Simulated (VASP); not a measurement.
Si2W, 3 atoms in the cell. The structure is tetragonal, space group P4/mmm (No. 123). Conventional cell: a = 4.289 Å, b = 4.289 Å, c = 2.812 Å, α = 90.00°, β = 90.00°, γ = 90.00°. Si (site symmetry mmm) has 4 W at 2.56 Å and 6 Si at 2.81 to 3.03 Å within 3.4 Å. W (site symmetry 4/mmm) has 8 Si at 2.56 Å and 2 W at 2.81 Å within 3.4 Å. The cell was built from a structure type or drawn by symmetry, and may not be a known phase.

| Quantity | Value |
| --- | --- |
| Program | VASP 6.6.1 |
| Task | single point |
| Functional | PBE |
| Potentials or basis | VASP PAW PBE potentials, release 64 (Si, W_sv) |
| Cutoff | 500 eV |
| k mesh | 4 × 4 × 6 |
| Occupations | gaussian, width 0.1 eV |
| Spin | no spin polarisation |
| Dipole correction | no |
| Further INCAR settings | ALGO = Normal; EDIFF = 1e-06; NBANDS = 18 |

Potentials or basis: VASP PAW PBE potentials, release 64 (Si, W_sv).

The run is started by

```sh
$ cat potpaw_PBE.64/Si/POTCAR potpaw_PBE.64/W_sv/POTCAR > POTCAR
$ mpirun -np 1 vasp_std > vasp.out
```

Hardware: 1 thread of Intel(R) Xeon(R) Platinum 8488C (Sapphire Rapids), with other jobs on the host.

Task: Estimate the wall time of this run.

Result: Wall time 14 s on 1 thread of Intel(R) Xeon(R) Platinum 8488C (Sapphire Rapids), on a shared host, peak memory 0.17 GiB. Counts: scf iterations 12, k points 24.
